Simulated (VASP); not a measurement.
The system is Y5Tl2ZnSn.

```
CELL_PARAMETERS angstrom
4.64296 0.00000 0.00000
0.00000 4.64296 0.00000
0.00000 0.00000 9.09843
ATOMIC_POSITIONS crystal
Y 0.00000 0.00000 0.00000
Y 0.00000 0.50000 0.69243
Y 0.50000 0.00000 0.69243
Y 0.00000 0.50000 0.30757
Y 0.50000 0.00000 0.30757
Zn 0.50000 0.50000 0.50000
Tl 0.00000 0.00000 0.73949
Tl 0.00000 0.00000 0.26051
Sn 0.50000 0.50000 0.00000
```

The cell was generated, and may not be a known phase.

- Program: VASP 6.6.1
- Task: relaxation of cell and atoms
- Functional: PBE
- Potentials or basis: VASP PAW PBE potentials, release 64 (Y_sv, Zn, Tl_d, Sn_d)
- Cutoff: 600 eV
- k mesh: 4 × 4 × 2
- Occupations: gaussian, width 0.1 eV
- Spin: no spin polarisation

At the start: pressure 58.2 GPa; volume 21.79 Å³/atom.

Question: Where does the relaxation end?

Answer: Over 40 steps the energy falls by 2205.5 meV/atom and the volume is 31.51 Å³/atom (+44.6 %); space group P4/mmm (No. 123, to 0.1 Å) before and after.

Step by step:
| step | energy change (eV) | largest force (eV/Å) | pressure (GPa) | volume (Å³) |
| --- | --- | --- | --- | --- |
| 1 | 0.0000 | 2.2173 | 58.23 | 196.14 |
| 2 | -10.6528 | 0.2897 | -6.51 | 514.23 |
| 3 | -16.5450 | 0.9959 | -0.66 | 330.81 |
| 4 | -16.5469 | 1.0113 | -0.29 | 327.66 |
| 5 | -16.7208 | 1.1223 | -0.27 | 324.63 |
| 6 | -17.2080 | 1.5491 | -0.11 | 315.06 |
| 7 | -17.1503 | 2.2384 | 1.16 | 293.79 |
| 8 | -17.3908 | 2.0814 | 0.34 | 306.16 |
| 9 | -17.3998 | 2.2108 | 0.53 | 302.48 |
| 10 | -17.4607 | 2.0998 | 0.47 | 301.75 |
| 11 | -17.6104 | 1.7533 | 0.34 | 299.55 |
| 12 | -17.7068 | 1.9592 | 0.35 | 295.04 |
| 13 | -17.8930 | 1.7955 | 0.22 | 295.12 |
| 14 | -18.2652 | 1.3600 | -0.08 | 295.31 |
| 15 | -18.3219 | 1.7685 | -0.22 | 295.46 |
| 16 | -18.3953 | 1.1308 | -0.24 | 295.44 |
| 17 | -18.5300 | 0.9650 | -0.32 | 294.62 |
| 18 | -18.8516 | 0.6280 | -0.44 | 292.14 |
| 19 | -19.1061 | 0.8149 | -0.13 | 287.06 |
| 20 | -19.2089 | 0.5046 | -0.01 | 284.72 |
| 21 | -19.3893 | 0.3428 | 0.54 | 278.53 |
| 22 | -19.3055 | 3.3745 | 3.01 | 266.10 |
| 23 | -19.4546 | 0.9492 | 1.08 | 274.94 |
| 24 | -19.4665 | 1.5899 | 1.61 | 272.05 |
| 25 | -19.5042 | 1.5722 | 1.56 | 272.28 |
| 26 | -19.6026 | 1.5199 | 1.38 | 272.96 |
| 27 | -19.6967 | 1.4002 | 1.21 | 274.17 |
| 28 | -19.7531 | 0.9701 | 0.77 | 276.46 |
| 29 | -19.8067 | 0.1763 | -0.13 | 282.12 |
| 30 | -19.8146 | 0.1536 | -0.07 | 281.87 |
| 31 | -19.8318 | 0.1155 | 0.10 | 281.09 |
| 32 | -19.8302 | 0.1253 | 0.54 | 279.44 |
| 33 | -19.8377 | 0.0943 | 0.29 | 280.36 |
| 34 | -19.8411 | 0.0902 | 0.03 | 282.11 |
| 35 | -19.8417 | 0.0880 | -0.12 | 283.16 |
| 36 | -19.8438 | 0.0745 | -0.10 | 283.14 |
| 37 | -19.8477 | 0.0717 | -0.01 | 283.08 |
| 38 | -19.8447 | 0.1735 | 0.16 | 282.96 |
| 39 | -19.8484 | 0.1022 | 0.04 | 283.05 |
| 40 | -19.8494 | 0.0071 | -0.05 | 283.56 |

Final structure:
```
Y Zn Tl Sn
1.0
     5.65854    0.00000    0.00000
     0.00000    5.65854    0.00000
     0.00000    0.00000    8.85595
Y Zn Tl Sn
5 1 2 1
Direct
  0.00000 0.00000 0.00000
  0.00000 0.50000 0.78486
  0.50000 0.00000 0.78486
  0.00000 0.50000 0.21515
  0.50000 0.00000 0.21515
  0.50000 0.50000 0.50000
  0.00000 0.00000 0.65608
  0.00000 0.00000 0.34392
  0.50000 0.50000 0.00000
```

Caveat: the volume moved by over 15 % at a fixed basis, so the end points are rough.

Timing: the PBE cell relaxation behind this (9 atoms in its input) needed 89 min of wall time on one MPI rank of Intel Xeon 6975P-C (Granite Rapids). The command was `mpirun -np 1 vasp_std > vasp.out`. The host was shared with other jobs, which can slow a run.
